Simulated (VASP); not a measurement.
ScAlN2:

```xyz
8
Lattice="-3.3310 0.0000 0.0000 0.0000 5.7695 0.0000 1.6655 -2.8847 -5.1410" Properties=species:S:1:pos:R:3 pbc="T T T"
Sc    0.0000    1.9232    0.0000
Sc   -1.6655    0.9616   -2.5705
Al   -1.6655    4.8079    0.0000
Al    0.0000    3.8463   -2.5705
N    -1.6655   -0.9616   -3.1771
N     0.0000    1.9232   -3.1771
N    -1.6655    0.9616   -0.6066
N     0.0000    3.8463   -0.6066
```

* Program: VASP 6.6.1
* Task: relaxation of cell and atoms
* Functional: PBE
* Potentials or basis: VASP PAW PBE potentials, release 64 (Sc_sv, Al, N)
* Cutoff: 600 eV
* k mesh: 6 × 6 × 6
* Occupations: gaussian, width 0.1 eV
* Spin: no spin polarisation

At the start: pressure 5.6 GPa; volume 12.35 Å³/atom.

Task: How do energy, volume and symmetry change on relaxing?

Result: Over 28 steps the energy falls by 109.3 meV/atom and the volume is 12.08 Å³/atom (-2.2 %); space group Cm (No. 8, to 0.1 Å) before and after.

Step by step:
```tsv
step	energy change (eV)	largest force (eV/Å)	pressure (GPa)	volume (Å³)
1	0.0000	3.2221	5.59	98.80
2	-0.5491	0.7968	-7.06	105.08
3	-0.6223	0.6204	-4.49	103.36
4	-0.7153	0.5278	1.43	99.16
5	-0.7197	0.3897	0.31	99.88
6	-0.7430	0.3096	0.30	99.77
7	-0.7488	0.4225	0.34	99.67
8	-0.7653	0.3388	-0.06	99.81
9	-0.7873	0.2129	-1.24	100.20
10	-0.8029	0.2280	0.16	99.17
11	-0.8045	0.3357	0.77	98.74
12	-0.8163	0.2160	0.41	98.72
13	-0.8204	0.3693	0.05	98.70
14	-0.8308	0.2180	-0.49	98.74
15	-0.8324	0.2495	-0.81	98.76
16	-0.8429	0.1389	0.13	97.95
17	-0.8444	0.1615	0.64	97.54
18	-0.8539	0.2018	0.06	97.54
19	-0.8560	0.2804	-0.33	97.53
20	-0.8646	0.1615	-0.29	97.19
21	-0.8652	0.2153	-0.27	97.07
22	-0.8696	0.1296	0.25	96.66
23	-0.8696	0.1430	0.31	96.61
24	-0.8723	0.0930	-0.07	96.73
25	-0.8725	0.1127	-0.21	96.78
26	-0.8739	0.0596	0.08	96.59
27	-0.8739	0.0656	0.12	96.56
28	-0.8742	0.0356	-0.08	96.65
```

Final structure:
```
Sc Al N
1.0
    -3.38043    0.00000    0.00000
     0.00000    6.11085    0.02375
     1.69021   -3.07851   -4.69058
Sc Al N
2 2 4
Direct
  0.02193 0.34527 0.04385
  0.77994 0.44134 0.55988
  0.50673 0.85376 0.01345
  0.24941 0.91866 0.49882
  0.79426 0.10293 0.58852
  0.29173 0.65402 0.58346
  0.55568 0.19775 0.11136
  0.03633 0.72226 0.07266
```

Caveat: the relaxation stopped at a loose force limit of 0.05 eV/Å, so its end isn't a converged minimum.

Timing: the PBE cell relaxation behind this (8 atoms in its input) needed 62 min (wall time) on one MPI rank of Intel Xeon Platinum 8488C (Sapphire Rapids). Command: `mpirun -np 1 vasp_std > vasp.out`. The host was shared, so the time is rough.
